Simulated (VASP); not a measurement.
Input of a VASP 6.6.1 run:

INCAR

```
ALGO     = Normal         # electronic algorithm
EDIFF    = 1E-6           # SCF threshold, eV
ENCUT    = 520            # plane-wave cutoff, eV
GGA      = PE             # functional
ISIF     = 2              # what is computed and relaxed
ISMEAR   = -1             # smearing method
LASPH    = T              # aspherical terms in the spheres
LCHARG   = F              # write CHGCAR
LREAL    = Auto         
LWAVE    = F              # write WAVECAR
NBANDS   = 106            # bands
NELM     = 80             # most SCF steps
PREC     = Accurate       # precision mode
SIGMA    = 0.1293         # smearing width, eV
```

The input KPOINTS:

```
Automatic mesh
0
Gamma
  2 2 2
  0.5 0.5 0.5
```

File POSCAR:

```
HfO2
1.0
   -5.1646930503      5.1646930503      0.0000000000
   -5.1646930503      0.0000000000      5.1646930503
    0.0000000000      5.1646930503      5.1646930503
Hf O
8 16
Direct
    0.9889717453      1.0329172417      0.4937297290
    0.5073147570      0.9575403517      0.5401283238
    0.9868627139      0.5222674366      0.5146698892
    0.9952667951      0.9823918770      0.0112059903
    0.5030221496      0.4843608276      0.5267073906
    0.5258223429      0.9737910755      0.0058975431
    0.9968588549      0.4920819060     -0.0066755177
    0.4526118933      0.4636305540      0.0488939996
    0.8518767635      0.9341271501      0.3448290116
    0.5067895564      0.8192650480      0.3166963620
    0.8584933232      0.3716690385      0.3491472741
    0.9339902591      0.8250697493      0.8615675620
    0.3896835650      0.3121478826      0.4106093004
    0.3417767489      0.8782477402      0.8798455118
    0.9393511778      0.3682128795      0.8642235766
    0.3527424539      0.4159462100      0.8412948180
    0.6133881470      0.6104929120      0.0375293358
    0.1270400765      0.6129024453      0.1703733390
    0.6679111356      0.1646001014     -0.0036637221
    0.6282922273      0.6017570589      0.6329817606
    0.1704417845      0.1249349175      0.1454478500
    0.1376993740      0.6769234814      0.5456047383
    0.6354650640      0.1343874637      0.6472411753
    0.1463361893      0.1255682562      0.5651506240
```

Potentials or basis: VASP PAW PBE potentials, release 64 (Hf_pv, O).

Launch:

```console
$ cat potpaw_PBE.64/Hf_pv/POTCAR potpaw_PBE.64/O/POTCAR > POTCAR
$ mpirun -np 1 vasp_std > vasp.out
```

(1) What does it give for the pressure?

(2) Predict the band gap on the k mesh.

(3) What does it give for the largest force?

Results:

(1) 2.7 GPa.

(2) 3.40 eV (least direct gap 3.48 eV).

(3) 4.413 eV/Å.

Caveat: the stress differs along the axes, from 0 to 7 GPa; the atoms stand as in a frame of molecular dynamics; spin-orbit coupling is left out, which moves the levels of the heavy elements; a shifted mesh leaves out Γ, where band edges can lie; forces of over 1 eV/Å act on the atoms, so gaps and moduli don't describe the material at rest.

Timing: the PBE single point behind this (24 atoms in its input) took 14 min of wall time on one MPI rank of Intel Xeon Platinum 8488C (Sapphire Rapids). The host was shared, so the time is rough.
